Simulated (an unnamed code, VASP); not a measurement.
ZrS2: VASP beside the unnamed code

```
Zr S
1.0
     3.71979    0.00000    0.00000
    -1.85989    3.22143    0.00000
     0.00000    0.00000    7.64964
Zr S
1 2
Direct
  0.00000 0.00000 0.00000
  0.66667 0.33333 0.81058
  0.33333 0.66667 0.18942
```

Alike in both runs: functional RPBE; k mesh 12 × 12 × 4; occupations fermi-dirac, width 0.01 eV; no spin polarisation.

The unnamed code relaxed the structure, and its values are those at the end. VASP's run is a single point on that final structure, the one shown.

|  | VASP | unnamed code |
| --- | --- | --- |
| version | VASP 6.6.1 | unnamed code |
| potentials or method | VASP PAW PBE potentials, release 64 (Zr_sv, S), cutoff 500 eV | plane waves, PAW |
| valence electrons in the cell | 24 | 24 |

The unnamed code gave:

```
pressure (GPa) : 0.0
```

Problem. Estimate VASP's values.

Solution. Pressure (GPa): -0.1.

VASP's potentials were made for PBE, not for RPBE.
